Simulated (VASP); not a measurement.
Wanted: the native input for a VASP 6.6.1 run.

| Quantity | Value |
| --- | --- |
| Task | single point |
| Functional | PBE |
| Potentials or basis | VASP PAW PBE potentials, release 64 (Zr_sv, Ge_d) |
| Cutoff | 620 eV |
| k mesh | 12 × 12 × 8 |
| Occupations | gaussian, width 0.1 eV |
| Spin | no spin polarisation |
| Dipole correction | no |
| Second try | not_converged |
| Further INCAR settings | ALGO = All; EDIFF = 1e-06; NBANDS = 54 |

The structure of Zr4Ge3 lies in POSCAR:

```
Zr4Ge3
1.0
    5.5295296378      0.0000000000      0.0000000000
   -2.7647648189      4.7887131373      0.0000000000
    0.0000000000      0.0000000000      5.1075924022
Zr Ge
4 3
Direct
    0.0000000000      0.0000000000      0.2573146280
    0.0000000000      0.0000000000      0.7426853720
    0.3333333333      0.6666666667      0.5000000000
    0.6666666667      0.3333333333      0.5000000000
    0.5000000000      0.0000000000      0.0000000000
    0.0000000000      0.5000000000      0.0000000000
    0.5000000000      0.5000000000      0.0000000000
```

The input as run:

INCAR

```
SYSTEM = Zr4Ge3
PREC     = Accurate       ! precision mode
ENCUT    = 620            ! plane-wave cutoff, eV
EDIFF    = 1E-6           ! SCF threshold, eV
ISMEAR   = 0              ! smearing method
SIGMA    = 0.1            ! smearing width, eV
LREAL    = .False.        ! projectors in reciprocal space
LASPH    = .True.         ! aspherical terms in the spheres
NELM     = 300            ! most SCF steps
ALGO     = All            ! electronic algorithm
ISIF     = 2              ! what is computed and relaxed
LWAVE    = .False.        ! write WAVECAR
LCHARG   = .True.         ! write CHGCAR
GGA      = PE             ! functional
LVHAR    = .True.       
NBANDS   = 54             ! bands
GGA_COMPAT= .False.      
ISEARCH  = 1            
KPAR     = 4
```

KPOINTS

```
regular mesh
0
Gamma
  12 12 8
  0 0 0
```

Potentials or basis: VASP PAW PBE potentials, release 64 (Zr_sv, Ge_d).

Command:

```sh
$ cat potpaw_PBE.64/Zr_sv/POTCAR potpaw_PBE.64/Ge_d/POTCAR > POTCAR
$ mpirun -np 4 vasp_std > vasp.out
```

Results of the run:

The pressure is 0.2 GPa, the largest force is 0.016 eV/Å and the band gap on the k mesh is zero (bands 45 and 46 overlap by 1.49 eV).

Wall time 4.5 min on 4 MPI ranks on Intel(R) Xeon(R) 6975P-C (Granite Rapids) (shared host), peak memory 1.5 GiB a rank.
